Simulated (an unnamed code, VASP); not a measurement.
## Nb in VASP and in the unnamed code

The input INCAR:

```
  PREC = Accurate
  ENCUT = 520
  EDIFF = 1E-6
  ISMEAR = 0
  SIGMA = 0.15
  LREAL = False
  LASPH = True
  NELM = 80
  ALGO = Fast
  ISIF = 2
  LWAVE = False
  LCHARG = False
  GGA = PS
  NBANDS = 12
```

The input KPOINTS:

```
Automatic mesh
0
Gamma
  20 20 20
```

The input POSCAR:

```
Nb
1.0
    0.0000000000      2.1150000000      2.1996000000
    2.1150000000      0.0000000000      2.1996000000
    2.1150000000      2.1150000000      0.0000000000
Nb
1
Direct
    0.0000000000      0.0000000000      0.0000000000
```

Input for the unnamed code:

```yaml
crystal:
  lattice:
    - [0.0, 2.115, 2.1996]
    - [2.115, 0.0, 2.1996]
    - [2.115, 2.115, 0.0]
  atoms:
    - { symbol: Nb, position: [0.0, 0.0, 0.0] }
basis:
  ecutwfc: 420
kpoints:
  mp_grid: { grid: [20, 20, 20] }
hamiltonian:
  xc: pbesol
scf:
  occupations: { method: gaussian, width: 0.15 }
output:
  forces: true
  stress: true
  eigenvalues: true
```

Change from the starting cell: strain +0.000 along x and y, +0.040 along z, atoms carried along.

Alike in both runs: task single point; functional PBEsol; k mesh 20 × 20 × 20; occupations gaussian, width 0.15 eV; no spin polarisation.

|  | VASP | unnamed code |
| --- | --- | --- |
| version | VASP 6.6.1 | unnamed code |
| potentials or method | VASP PAW PBE potentials, release 64 (Nb_sv) | scalar-relativistic, plane waves, PAW |
| plane-wave cutoff (eV) | 520 | 420 |
| valence electrons in the cell | 13 | 13 |

VASP gave:

- gap on the k mesh at the Fermi level (eV): none
- pressure (GPa): -12.8
- traceless stress, the component that is largest in VASP (GPa): 5.27

Question: What did the unnamed code give for the same quantities?

Answer: gap on the k mesh at the Fermi level (eV): none; pressure (GPa): -12.6; traceless stress, the component that is largest in VASP (GPa): 5.30.

VASP's potentials were made for PBE, not for PBEsol. A gap of «none» marks a metal or a gap that the smearing closes. With one functional, cell and mesh, what is left measures potentials, basis and numerics.

Time and hardware:

- unnamed code: 3.9 s of wall time on 1 thread (processor not recorded), started by `dft run input.yaml --threads 1 --pin off --max-ram 1228MiB --backend cpu --events-out ev --progress --plain --runs-dir out`.

Each time is that of a single run on a shared host, so it is rough. A time includes anything else that the run computed. The unnamed code was a development build. These times show the scale of the cost.
